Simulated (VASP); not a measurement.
Here is a VASP 6.6.1 calculation.

The input INCAR:

```
PREC = Accurate
ENCUT = 520
EDIFF = 1E-6
ISMEAR = 0
SIGMA = 0.1
LREAL = Auto
LASPH = T
NELM = 80
ALGO = Normal
ISIF = 2
LWAVE = F
LCHARG = F
LDIPOL = T
IDIPOL = 3
DIPOL = 0.5 0.5 0.328
GGA = PE
NBANDS = 102
```

KPOINTS

```
regular mesh
0
Gamma
  4 4 1
```

File POSCAR:

```
Ta16H
1.0
    6.6379342676      0.0000000000      0.0000000000
    0.0000000000      6.6379342676      0.0000000000
    0.0000000000      0.0000000000     20.2996559590
Ta H
16 1
Direct
    0.2500000000      0.2500000000      0.1970476745
    0.2500000000      0.7500000000      0.1970476745
    0.7500000000      0.2500000000      0.1970476745
    0.7500000000      0.7500000000      0.1970476745
    0.0000000000      0.0000000000      0.2787970190
    0.0000000000      0.5000000000      0.2787970190
    0.5000000000      0.0000000000      0.2787970190
    0.5000000000      0.5000000000      0.2787970190
    0.2500000000      0.2500000000      0.3599139068
    0.2500000000      0.7500000000      0.3599139068
    0.7500000000      0.2500000000      0.3599139068
    0.7500000000      0.7500000000      0.3599139068
    0.0000000000      0.0000000000      0.4334879358
    0.0000000000      0.5000000000      0.4334879358
    0.5000000000      0.0000000000      0.4334879358
    0.5000000000      0.5000000000      0.4334879358
    0.0000000000      0.1875000000      0.5024151028
```

Potentials or basis: VASP PAW PBE potentials, release 64 (Ta_pv, H).

The run is started by

```console
$ cat potpaw_PBE.64/Ta_pv/POTCAR potpaw_PBE.64/H/POTCAR > POTCAR
$ mpirun -np 1 vasp_std > vasp.out
```

(1) Estimate the largest force.

(2) What does it give for the band gap on the k mesh?

Answers

(1) 1.133 eV/Å.

(2) zero (an odd number of electrons rules out a gap without spin polarisation).

Caveat: spin-orbit coupling is left out, which moves the levels of the heavy elements.

The PBE single point behind this (17 atoms in its input) took 50 min on one MPI rank of Intel Xeon 8259CL. The host was shared with other jobs, which can slow a run.
